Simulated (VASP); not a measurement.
# Ru (Pm-3n) in VASP: further runs

The runs below take Ru through single point, with r2SCAN.

Everything below comes from runs of VASP 6.6.1. Logs are shortened: lines on timing, memory, paths and dates and some standing lists are left out, and cuts for length are marked.

## Step 1: The cell of the first run

Symmetry: Pm-3n, No. 223, cubic system. The conventional cell has a = 4.812 Å, b = 4.812 Å, c = 4.812 Å, α = 90.00°, β = 90.00°, γ = 90.00°. Within 3.5 Å of Ru (site symmetry m-3) lie 12 Ru at 2.69 Å. Ru (site symmetry -4m2) has 14 Ru at 2.41 to 2.95 Å within 3.2 Å.

## Step 2: Single point, r2SCAN

File POSCAR:

```
Ru
1.0
    4.8120807524      0.0000000000      0.0000000000
    0.0000000000      4.8120807524      0.0000000000
    0.0000000000      0.0000000000      4.8120807524
Ru
8
Direct
    1.0000000000      1.0000000000      1.0000000000
    0.5000000000      0.5000000000      0.5000000000
    0.2500000000      0.0000000000      0.5000000000
    0.7500000000      1.0000000000      0.5000000000
    0.5000000000      0.2500000000      1.0000000000
    0.5000000000      0.7500000000      0.0000000000
    0.0000000000      0.5000000000      0.2500000000
    0.0000000000      0.5000000000      0.7500000000
```

File INCAR.step1:

```
SYSTEM = Ru
  ALGO = Normal
  EDIFF = 1E-4
  ENCUT = 520
  GGA = PE
  ISMEAR = -1
  LASPH = .True.
  LCHARG = .False.
  LREAL = .False.
  LWAVE = .True.
  NBANDS = 66
  NELM = 80
  PREC = Accurate
  SIGMA = 0.1
```

File INCAR.step2:

```
SYSTEM = Ru
  ALGO = Normal
  EDIFF = 1E-6
  ENCUT = 520
  ISIF = 2
  ISMEAR = -1
  ISTART = 1
  LASPH = .True.
  LCHARG = .False.
  LMIXTAU = .True.
  LREAL = .False.
  LWAVE = .False.
  METAGGA = R2SCAN
  NBANDS = 66
  NELM = 80
  PREC = Accurate
  SIGMA = 0.1
```

File KPOINTS:

```
k-points
0
Gamma
  6 6 6
  0 0 0
```

Potentials or basis: VASP PAW PBE potentials, release 64 (Ru_pv).

The run is started by

```console
> cat potpaw_PBE.64/Ru_pv/POTCAR > POTCAR
> cp INCAR.step1 INCAR
> mpirun -np 1 vasp_std > vasp.out
> cp INCAR.step2 INCAR
> mpirun -np 1 vasp_std > vasp.out
```

OUTCAR:

```text
SYSTEM = Ru
   EDIFF = 1E-6
   ENCUT = 520
   ISIF = 2
   ISMEAR = -1
   ISTART = 1
   LASPH = .True.
   LREAL = .False.
   METAGGA = R2SCAN
   NELM = 80
   PREC = Accurate

 ion  position               nearest neighbor table
   1  0.000  0.000  0.000-   3 2.69   4 2.69   5 2.69   6 2.69   7 2.69   8 2.69   3 2.69   4 2.69
                             7 2.69   8 2.69   5 2.69   6 2.69
   2  0.500  0.500  0.500-   3 2.69   4 2.69   5 2.69   6 2.69   7 2.69   8 2.69   5 2.69   6 2.69
                             3 2.69   4 2.69   7 2.69   8 2.69
   3  0.250  0.000  0.500-   4 2.41   4 2.41   1 2.69   1 2.69   2 2.69   2 2.69   8 2.95   5 2.95
                             5 2.95   6 2.95   6 2.95   7 2.95   8 2.95   7 2.95
   4  0.750  0.000  0.500-   3 2.41   3 2.41   1 2.69   1 2.69   2 2.69   2 2.69   8 2.95   5 2.95
                             5 2.95   6 2.95   6 2.95   7 2.95   8 2.95   7 2.95
   5  0.500  0.250  0.000-   6 2.41   6 2.41   1 2.69   2 2.69   2 2.69   1 2.69   8 2.95   4 2.95
                             3 2.95   4 2.95   3 2.95   7 2.95   7 2.95   8 2.95
   6  0.500  0.750  0.000-   5 2.41   5 2.41   1 2.69   2 2.69   2 2.69   1 2.69   8 2.95   4 2.95
                             3 2.95   4 2.95   3 2.95   7 2.95   7 2.95   8 2.95
   7  0.000  0.500  0.250-   8 2.41   8 2.41   1 2.69   2 2.69   1 2.69   2 2.69   3 2.95   4 2.95
                             5 2.95   3 2.95   4 2.95   6 2.95   5 2.95   6 2.95
   8  0.000  0.500  0.750-   7 2.41   7 2.41   1 2.69   2 2.69   1 2.69   2 2.69   3 2.95   4 2.95
                             5 2.95   3 2.95   4 2.95   6 2.95   5 2.95   6 2.95

  LATTYP: Found a simple cubic cell.
 ALAT       =     4.8120807524

  Lattice vectors:

 A1 = (   4.8120807524,   0.0000000000,   0.0000000000)
 A2 = (   0.0000000000,   4.8120807524,   0.0000000000)
 A3 = (   0.0000000000,   0.0000000000,   4.8120807524)

Analysis of symmetry for initial positions (statically):
=====================================================================
 Subroutine PRICEL returns:
 Original cell was already a primitive cell.

 Routine SETGRP: Setting up the symmetry group for a
 simple cubic supercell.

 Subroutine GETGRP returns: Found 48 space group operations
 (whereof 24 operations were pure point group operations)
 out of a pool of 48 trial point group operations.

The static configuration has the point symmetry T_h .
 The point group associated with its full space group is O_h .

Analysis of symmetry for dynamics (positions and initial velocities):
=====================================================================
 Subroutine PRICEL returns:
 Original cell was already a primitive cell.

 Routine SETGRP: Setting up the symmetry group for a
 simple cubic supercell.

 Subroutine GETGRP returns: Found 48 space group operations
 (whereof 24 operations were pure point group operations)
 out of a pool of 48 trial point group operations.

The dynamic configuration has the point symmetry T_h .
 The point group associated with its full space group is O_h .

 Subroutine INISYM returns: Found 48 space group operations
 (whereof 24 operations are pure point group operations),
 and found     1 'primitive' translations

----------------------------------------------------------------------------------------

                                     Primitive cell

  volume of cell :     111.4291

  direct lattice vectors                    reciprocal lattice vectors
     4.812080752  0.000000000  0.000000000     0.207810311  0.000000000  0.000000000
     0.000000000  4.812080752  0.000000000     0.000000000  0.207810311  0.000000000
     0.000000000  0.000000000  4.812080752     0.000000000  0.000000000  0.207810311

  length of vectors
     4.812080752  4.812080752  4.812080752     0.207810311  0.207810311  0.207810311

  position of ions in fractional coordinates (direct lattice)
     0.000000000  0.000000000  0.000000000
     0.500000000  0.500000000  0.500000000
     0.250000000  0.000000000  0.500000000
     0.750000000  0.000000000  0.500000000
     0.500000000  0.250000000  0.000000000
     0.500000000  0.750000000  0.000000000
     0.000000000  0.500000000  0.250000000
     0.000000000  0.500000000  0.750000000

  ion indices of the primitive-cell ions
   primitive index   ion index
                 1           1
                 2           2
                 3           3
                 4           4
                 5           5
                 6           6
                 7           7
                 8           8

----------------------------------------------------------------------------------------

 KPOINTS: k-points

Automatic generation of k-mesh.
 Grid dimensions read from file:
 generate k-points for:    6    6    6

 Generating k-lattice:

  Cartesian coordinates                     Fractional coordinates (reciprocal lattice)
     0.034635052  0.000000000  0.000000000     0.166666667  0.000000000  0.000000000
     0.000000000  0.034635052  0.000000000     0.000000000  0.166666667  0.000000000
     0.000000000  0.000000000  0.034635052     0.000000000  0.000000000  0.166666667

  Length of vectors
     0.034635052  0.034635052  0.034635052

  Shift w.r.t. Gamma in fractional coordinates (k-lattice)
     0.000000000  0.000000000  0.000000000

 Subroutine IBZKPT returns following result:
 ===========================================

 Found     20 irreducible k-points:

 Following reciprocal coordinates:
            Coordinates               Weight
  0.000000  0.000000  0.000000      1.000000
  0.166667  0.000000  0.000000      6.000000
  0.333333  0.000000  0.000000      6.000000
  0.500000  0.000000  0.000000      3.000000
  0.166667  0.166667  0.000000     12.000000
  0.333333  0.166667  0.000000     24.000000
[... 12 lines left out ...]
  0.500000  0.500000  0.333333      6.000000
  0.500000  0.500000  0.500000      1.000000
   k-points           NKPTS =     20   k-points in BZ     NKDIM =     20   number of bands    NBANDS=     66
   number of dos      NEDOS =    301   number of ions     NIONS =      8
   total plane-waves  NPLWV =  46656
   dimension x,y,z NGX =    36 NGY =   36 NGZ =   36
   dimension x,y,z NGXF=    72 NGYF=   72 NGZF=   72
   ions per type =               8
   NGX,Y,Z   is equivalent  to a cutoff of  12.44, 12.44, 12.44 a.u.
   NGXF,Y,Z  is equivalent  to a cutoff of  24.87, 24.87, 24.87 a.u.
 SYSTEM =  Ru
   PREC   = accura    normal or accurate (medium, high low for compatibility)
   ISTART =      1    job   : 0-new  1-cont  2-samecut
   ICHARG =      0    charge: 1-file 2-atom 10-const
   ISPIN  =      1    spin polarized calculation?
   LNONCOLLINEAR =      F non collinear calculations
   LSORBIT =      F    spin-orbit coupling
   LASPH  =      T    aspherical Exc in radial PAW
   ENCUT  =  520.0 eV  38.22 Ry    6.18 a.u.   8.95  8.95  8.95*2*pi/ulx,y,z
   NELM   =     80;   NELMIN=  2; NELMDL=  0     # of ELM steps
   EDIFF  = 0.1E-05   stopping-criterion for ELM
   LREAL  =      F    real-space projection
   EDIFFG = 0.1E-04   stopping-criterion for IOM
   NSW    =      0    number of steps for IOM
   IBRION =     -1    ionic relax: 0-MD 1-quasi-New 2-CG
   NFREE  =      0    steps in history (QN), initial steepest desc. (CG)
   ISIF   =      2    stress and relaxation
   ISYM   =      2    0-nonsym 1-usesym 2-fastsym
   POTIM  = 0.5000    time-step for ionic-motion
   TEBEG  =    0.0;   TEEND  =   0.0 temperature during run
   PSTRESS=    0.0 pullay stress
   NELECT =     112.0000    total number of electrons
   NUPDOWN=      -1.0000    fix difference up-down
   EMIN   =  10.00;   EMAX   =-10.00  energy-range for DOS
   EFERMI =   0.00;   METHOD = LEGACY
   ISMEAR =    -1;   SIGMA  =   0.10  broadening in eV -4-tet -1-fermi 0-gaus
   EFERMI_NEDOS =   21; number of points for ismear=-14 and -15
   IALGO  =     38    algorithm
   IMIX   =      4    mixing-type and parameters
     AMIX     =   0.40;   BMIX     =  1.00
     AMIX_MAG =   1.60;   BMIX_MAG =  1.00
  volume/ion in A,a.u.               =      13.93        94.00
  Fermi-wavevector in a.u.,A,eV,Ry     =   1.639890  3.098942 36.589301  2.689238
  Thomas-Fermi vector in A             =   2.730620
   LORBIT       =      0    0 simple, 1 ext, 2 COOP (PROOUT), +10 PAW based schemes
   METAGGA = R2SCAN    functional components
   LHFCALC =     F    Hartree Fock is set to
   AEXX    =    0.0000 exact exchange contribution
   IVDW    =     0    specifies the selected vdW correction
   LEPSILON=     F    determine dielectric tensor
   LRPA    =     F    only Hartree local field effects (RPA)
 non-spin polarized calculation
  energy-cutoff  :      520.00
  volume of cell :      111.43
 maximum number of plane-waves:      3028
 NGX is ok and might be reduce to    36

 number of electron     112.0000040 magnetization

 Free energy of the ion-electron system (eV)
  ---------------------------------------------------
  ext. energy  EPLUGINS =         0.00000000
  ---------------------------------------------------
  free energy    TOTEN  =      -200.28936814 eV

  energy without entropy =     -199.94966294  energy(sigma->0) =     -200.11951554

 E-fermi :  12.4249     XC(G=0): -15.1955

 val. band max:       12.4149926252   @ k =   0.3333   0.3333   0.0000
 cond. band min:      12.4381283621   @ k =   0.5000   0.5000   0.0000
 fundamental gap:      0.0231357368
 Fermi energy:        12.4249109261

 k-point     1 :       0.0000    0.0000    0.0000
  band No.  band energies     occupation
      1     -33.0787      2.00000
      2     -33.0787      2.00000
      3     -32.9550      2.00000
      4     -32.4136      2.00000
      5     -32.4136      2.00000
      6     -32.4136      2.00000
[... 58 lines left out ...]
     65      14.0279      0.00000
     66      16.4061      0.00000

 k-point     2 :       0.1667    0.0000    0.0000
  band No.  band energies     occupation
      1     -33.0826      2.00000
      2     -33.0395      2.00000
      3     -32.9089      2.00000
      4     -32.4067      2.00000
      5     -32.4067      2.00000
      6     -32.3606      2.00000
[... 58 lines left out ...]
     65      14.0347      0.00000
     66      14.9253      0.00000

 k-point     3 :       0.3333    0.0000    0.0000
  band No.  band energies     occupation
      1     -33.0844      2.00000
      2     -33.0454      2.00000
      3     -32.6614      2.00000
      4     -32.3935      2.00000
      5     -32.3935      2.00000
      6     -32.2252      2.00000
[... 1162 lines left out ...]
     65      13.6372      0.00001
     66      14.2014      0.00000

 k-point    20 :       0.5000    0.5000    0.5000
  band No.  band energies     occupation
      1     -32.4036      2.00000
      2     -32.4036      2.00000
      3     -32.4036      2.00000
      4     -32.4036      2.00000
      5     -32.4036      2.00000
      6     -32.4036      2.00000
[... 58 lines left out ...]
     65      14.7998      0.00000
     66      14.7999      0.00000

------------------------ aborting loop because EDIFF is reached ----------------------------------------

  FORCE on cell =-STRESS in cart. coord.  units (eV):
  Direction    XX          YY          ZZ          XY          YZ          ZX
  --------------------------------------------------------------------------------------
  -------------------------------------------------------------------------------------
  Total        0.9763958      0.9763958      0.9763958      0.0000000      0.0000000      0.0000000
  in kB       14.0390510     14.0390510     14.0390510      0.0000000      0.0000000      0.0000000
  external PRESSURE =      14.0390510 kB  Pullay stress =       0.0000000 kB

 VOLUME and BASIS-vectors are now :
 -----------------------------------------------------------------------------
  energy-cutoff  :      520.00
  volume of cell :      111.43
      direct lattice vectors                 reciprocal lattice vectors
     4.812080752  0.000000000  0.000000000     0.207810311  0.000000000  0.000000000
     0.000000000  4.812080752  0.000000000     0.000000000  0.207810311  0.000000000
     0.000000000  0.000000000  4.812080752     0.000000000  0.000000000  0.207810311

 POSITION                                       TOTAL-FORCE (eV/Angst)
 -----------------------------------------------------------------------------------
      0.00000      0.00000      0.00000         0.000000      0.000000      0.000000
      2.40604      2.40604      2.40604         0.000000      0.000000      0.000000
      1.20302      0.00000      2.40604        -0.000000     -0.000000     -0.000000
      3.60906      0.00000      2.40604         0.000000      0.000000      0.000000
      2.40604      1.20302      0.00000         0.000000     -0.000000      0.000000
      2.40604      3.60906      0.00000        -0.000000      0.000000     -0.000000
      0.00000      2.40604      1.20302         0.000000     -0.000000      0.000000
      0.00000      2.40604      3.60906        -0.000000      0.000000      0.000000
 -----------------------------------------------------------------------------------
    total drift:                                0.000000      0.000000     -0.000000

  FREE ENERGIE OF THE ION-ELECTRON SYSTEM (eV)
  ---------------------------------------------------
  free  energy   TOTEN  =      -200.2893681388 eV

  energy  without entropy=     -199.9496629402  energy(sigma->0) =     -200.11951554
```

Wall time 6 min (1 thread of Intel Xeon Platinum 8488C (Sapphire Rapids), shared host); peak memory 0.26 GiB.

Results:

```yaml
Free_energy: -200.2894 eV
Pressure: 1.4 GPa
Band_gap_on_the_k_mesh: zero (bands 56 and 57 overlap by 0.89 eV)
```

Levels at points of the mesh, in eV from the Fermi level:
| k point | band 54 | band 55 | band 56 | band 57 | band 58 | band 59 |
| --- | --- | --- | --- | --- | --- | --- |
| (0.00, 0.00, 0.00) | -0.66 | -0.66 | -0.26 | -0.26 | 0.30 | 0.30 |
| (0.50, 0.00, 0.00) | -1.09 | -0.30 | -0.30 | 0.40 | 0.40 | 0.56 |
| (0.50, 0.50, 0.00) | -0.23 | -0.23 | 0.01 | 0.01 | 0.02 | 0.61 |
| (0.50, 0.50, 0.50) | -1.03 | 0.63 | 0.63 | 0.63 | 0.63 | 0.63 |

Caveat: the PAW data sets were made with another functional, which shifts forces and pressure a little.

## Step 3: Single point, r2SCAN

POSCAR is that of step 2.

File INCAR.step1:

```
PREC     = Accurate       # precision mode
ENCUT    = 520            # plane-wave cutoff, eV
ISMEAR   = -1             # smearing method
SIGMA    = 0.1            # smearing width, eV
LREAL    = False          # projectors in reciprocal space
LASPH    = True           # aspherical terms in the spheres
NELM     = 100            # most SCF steps
NBANDS   = 66             # bands
GGA      = PE             # functional
ALGO     = Normal         # electronic algorithm
EDIFF    = 1E-4           # SCF threshold, eV
LWAVE    = True           # write WAVECAR
LCHARG   = False          # write CHGCAR
```

File INCAR.step2:

```
PREC     = Accurate       # precision mode
ENCUT    = 520            # plane-wave cutoff, eV
EDIFF    = 1E-6           # SCF threshold, eV
ISMEAR   = -1             # smearing method
SIGMA    = 0.1            # smearing width, eV
LREAL    = False          # projectors in reciprocal space
LASPH    = True           # aspherical terms in the spheres
NELM     = 100            # most SCF steps
ALGO     = Normal         # electronic algorithm
ISIF     = 2              # what is computed and relaxed
LWAVE    = False          # write WAVECAR
LCHARG   = False          # write CHGCAR
METAGGA  = R2SCAN         # meta-GGA
LMIXTAU  = True         
NBANDS   = 66             # bands
ISTART   = 1
```

File KPOINTS:

```
Automatic mesh
0
Gamma
  7 7 7
```

Potentials or basis: VASP PAW PBE potentials, release 64 (Ru_pv).

The run is started by

```console
> cat potpaw_PBE.64/Ru_pv/POTCAR > POTCAR
> cp INCAR.step1 INCAR
> mpirun -np 1 vasp_std > vasp.out
> cp INCAR.step2 INCAR
> mpirun -np 1 vasp_std > vasp.out
```

Run time: 6.1 min. Hardware: 1 thread of Intel Xeon Platinum 8488C (Sapphire Rapids), shared host; peak memory 0.26 GiB.

It converged, with:

```yaml
Free_energy: -200.3708 eV
Pressure: 1.2 GPa
Band_gap_on_the_k_mesh: zero (bands 56 and 57 overlap by 0.52 eV)
```

Levels at points of the mesh, in eV from the Fermi level:
```
           k point  band 53  band 54  band 55  band 56  band 57  band 58  band 59  band 60
(0.00, 0.00, 0.00)    -0.66    -0.66    -0.66    -0.26    -0.26     0.30     0.30     1.06
```

Caveat: the PAW data sets were made with another functional, which shifts forces and pressure a little.

The gap in the log of VASP goes by the Fermi energy; the results here count the filled bands.